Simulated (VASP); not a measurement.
Wanted: the native input for a VASP 6.6.1 run.

```yaml
Task: single point
Functional: PBE
Potentials_or_basis: VASP PAW PBE potentials, release 64 (As, Sb, In_d)
Cutoff: 500 eV
k_mesh: 6 × 6 × 4
Occupations: fermi-dirac, width 0.02 eV
Spin: no spin polarisation
Dipole_correction: no
Further_INCAR_settings: ALGO = Normal; EDIFF = 1e-06; NBANDS = 46
```

The structure of In2SbAs lies in POSCAR:

```
In2SbAs
1.0
    7.4189504016     -2.2405254775     -0.0065770353
    7.4189504016      2.2405254775     -0.0065770353
   -1.3556663231      0.0000000000      7.6396606548
As Sb In
2 2 4
Direct
    0.0007584324      0.0007584324      0.0059257865
    0.7474632026      0.7474632026      0.2422924086
    0.4993183896      0.4993183896      0.4963278096
    0.2522233681      0.2522233681      0.7561268152
    0.4452667688      0.4452667688      0.8282850636
    0.9297736402      0.9297736402      0.2981269147
    0.1825675272      0.1825675272      0.0741594065
    0.6926286713      0.6926286713      0.5487557953
```

The input as run:

INCAR

```
SYSTEM = In2SbAs
  ALGO = Normal
  EDIFF = 1E-6
  ENCUT = 500
  GGA = PE
  GGA_COMPAT = .False.
  ISIF = 2
  ISMEAR = -1
  LASPH = .True.
  LCHARG = .False.
  LREAL = .False.
  LWAVE = .False.
  NBANDS = 46
  NELM = 120
  PREC = Accurate
  SIGMA = 0.02
```

KPOINTS

```
k-points
0
Gamma
  6 6 4
  0 0 0
```

Potentials or basis: VASP PAW PBE potentials, release 64 (As, Sb, In_d).

Launch:

```console
$ cat potpaw_PBE.64/As/POTCAR potpaw_PBE.64/Sb/POTCAR potpaw_PBE.64/In_d/POTCAR > POTCAR
$ mpirun -np 1 vasp_std > vasp.out
```

It gave:

| Quantity | Value |
| --- | --- |
| Pressure | 1.7 GPa |
| Largest force | 0.022 eV/Å |
| Band gap on the k mesh | 0.08 eV (least direct gap 0.11 eV) |

Caveat: semilocal functionals underestimate gaps, and a narrow one can read as zero; spin-orbit coupling is left out, which moves the levels of the heavy elements.

It took 27 min on 1 thread of Intel Xeon 8259CL (shared host), peak memory 0.76 GiB.
